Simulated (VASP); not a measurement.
MnO3:

```xyz
4
Lattice="-1.5885 1.5885 3.5484 1.5885 -1.5885 3.5484 1.5885 1.5885 -3.5484" Properties=species:S:1:pos:R:3 pbc="T T T"
Mn    0.0000    0.0000    0.0000
O     0.0000    0.0000    3.5484
O     1.5885    0.0000    1.7742
O     0.0000    1.5885    1.7742
```

* Program: VASP 6.6.1
* Task: relaxation of cell and atoms
* Functional: PBE
* Potentials or basis: VASP PAW PBE potentials, release 64 (Mn_pv, O)
* Cutoff: 600 eV
* k mesh: 20 × 20 × 20
* Occupations: gaussian, width 0.1 eV
* Spin: collinear spin, ferrimagnetic start
* Starting moments: [4.01, -0.83, -1.16, -1.16] μB

At the start: pressure -2.2 GPa; volume 8.95 Å³/atom.

Problem. How do energy, volume and symmetry change on relaxing?

Solution. Over 20 steps the energy falls by 132.3 meV/atom and the volume is 8.50 Å³/atom (-5.1 %); space group I4/mmm (No. 139, to 0.1 Å) before, Fm-3m (No. 225, to 0.1 Å); moment 1.00 μB per cell.

Step by step:
| step | energy change (eV) | largest force (eV/Å) | pressure (GPa) | volume (Å³) |
| --- | --- | --- | --- | --- |
| 1 | 0.0000 | 0.0000 | -2.20 | 35.82 |
| 2 | -0.0345 | 0.0000 | -0.16 | 35.18 |
| 3 | -0.0867 | 0.0000 | 4.99 | 33.75 |
| 4 | -0.0618 | 0.0000 | 19.87 | 30.83 |
| 5 | -0.0993 | 0.0000 | 9.77 | 32.65 |
| 6 | -0.1103 | 0.0000 | 9.81 | 32.62 |
| 7 | -0.1447 | 0.0000 | 10.04 | 32.50 |
| 8 | -0.2185 | 0.0000 | 10.84 | 32.23 |
| 9 | -0.3362 | 0.0000 | 14.40 | 31.53 |
| 10 | -0.1194 | 0.0000 | 30.57 | 29.44 |
| 11 | -0.3426 | 0.0000 | 18.70 | 30.86 |
| 12 | -0.4434 | 0.0000 | 12.51 | 31.72 |
| 13 | -0.5073 | 0.0000 | 4.22 | 33.11 |
| 14 | -0.5075 | 0.0000 | 3.39 | 33.26 |
| 15 | -0.5144 | 0.0000 | 2.79 | 33.38 |
| 16 | -0.5268 | 0.0000 | 1.19 | 33.73 |
| 17 | -0.5220 | 0.0000 | -1.06 | 34.37 |
| 18 | -0.5293 | 0.0000 | 0.26 | 33.98 |
| 19 | -0.5293 | 0.0000 | 0.31 | 33.97 |
| 20 | -0.5294 | 0.0000 | 0.09 | 34.01 |

Final structure:
```yaml
crystal:
  lattice:
    - [-1.80691, 1.80691, 2.60392]
    - [1.80691, -1.80691, 2.60392]
    - [1.80691, 1.80691, -2.60392]
  atoms:
    - { symbol: Mn, position: [0.00000, 0.00000, 0.00000] }
    - { symbol: O, position: [0.50000, 0.50000, 0.00000] }
    - { symbol: O, position: [0.25000, 0.75000, 0.50000] }
    - { symbol: O, position: [0.75000, 0.25000, 0.50000] }
```

Caveat: a cell with one magnetic atom can't hold antiferromagnetic order, which such compounds often take.

Timing: the PBE cell relaxation behind this (4 atoms in its input) took 74 min of wall time on 4 MPI ranks of Intel Xeon 6975P-C (Granite Rapids). The command was `mpirun -np 4 vasp_std > vasp.out`. The host was shared with other jobs, which can slow a run.
